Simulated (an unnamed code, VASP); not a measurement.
Given: the input of a run of the unnamed code on GaP.

File input.yaml:

```yaml
crystal:
  lattice:
    - [1.9811231871, 1.1438020054, 6.5569364368]
    - [-1.9811231871, 1.1438020054, 6.5569364368]
    - [0.0, -2.2876040107, 6.5569364368]
  atoms:
    - { symbol: Ga, position: [0.564628, 0.564628, 0.564628] }
    - { symbol: Ga, position: [0.435372, 0.435372, 0.435372] }
    - { symbol: P, position: [0.942611, 0.942611, 0.942611] }
    - { symbol: P, position: [0.057389, 0.057389, 0.057389] }
kpoints:
  mp_grid: { grid: [8, 8, 8] }
scf:
  occupations: { method: fermi_dirac, width: 0.05 }
hamiltonian:
  xc: lda
  pseudopotentials: { kind: all_electron, lapw: { basis_error: 0.002 } }
output:
  forces: true
  stress: true
  eigenvalues: true
```

Potentials or basis: all-electron LAPW, scalar-relativistic.

Run with:

```sh
$ dft run input.yaml --threads 2 --pin off --max-ram 6144MiB --backend cpu --events-out ev --progress --plain --runs-dir out
```

Problem. Set up the same calculation for VASP 6.6.1. Potentials there: VASP PAW LDA potentials, release 64 (Ga_d, P).

Solution. As run (the cutoff follows the program's own potentials):

Contents of INCAR:

```
PREC = Accurate
ENCUT = 520
EDIFF = 1E-6
ISMEAR = -1
SIGMA = 0.05
LREAL = False
LASPH = True
NELM = 100
ALGO = Normal
ISIF = 2
LWAVE = False
LCHARG = False
GGA = CA
NBANDS = 26
```

File KPOINTS:

```
Automatic mesh
0
Gamma
  8 8 8
```

File POSCAR:

```
GaP
1.0
    1.9811231871      1.1438020054      6.5569364368
   -1.9811231871      1.1438020054      6.5569364368
    0.0000000000     -2.2876040107      6.5569364368
Ga P
2 2
Direct
    0.5646280000      0.5646280000      0.5646280000
    0.4353720000      0.4353720000      0.4353720000
    0.9426110000      0.9426110000      0.9426110000
    0.0573890000      0.0573890000      0.0573890000
```

Potentials or basis: VASP PAW LDA potentials, release 64 (Ga_d, P).

Launch:

```bash
$ cat potpaw_LDA.64/Ga_d/POTCAR potpaw_LDA.64/P/POTCAR > POTCAR
$ mpirun -np 1 vasp_std > vasp.out
```

Both were run:

|  | VASP | unnamed code | unnamed code less VASP |
| --- | --- | --- | --- |
| gap on the k mesh at the Fermi level (eV) | 0.67 | 0.66 | -0.012 |
| least direct gap on the mesh (eV) | 0.80 | 0.79 | -0.014 |
| pressure (GPa) | -7.8 | -7.9 | -0.05 |
| traceless stress, the component that is largest in VASP (GPa) | -0.34 | -0.31 | +0.037 |
| rms of the force components (eV/Å) | 0.021 | 0.011 | -0.0100 |

LDA's correlation is that of Perdew and Zunger in VASP and of Perdew and Wang (1992) in the unnamed code. Atom by atom the forces differ by 0.012 eV/Å (rms over components). The unnamed code ran all-electron here, and VASP with PAW potentials.

Cost of the runs:

- unnamed code: 34 s of wall time on 2 threads of an AMD EPYC 7R43 (Zen 3), started by `dft run input.yaml --threads 2 --pin off --max-ram 6144MiB --backend cpu --events-out ev --progress --plain --runs-dir out`.

Each time is that of a single run on a shared host, so it is rough. A time includes anything else that the run computed. The unnamed code was a development build. These times show the scale of the cost.
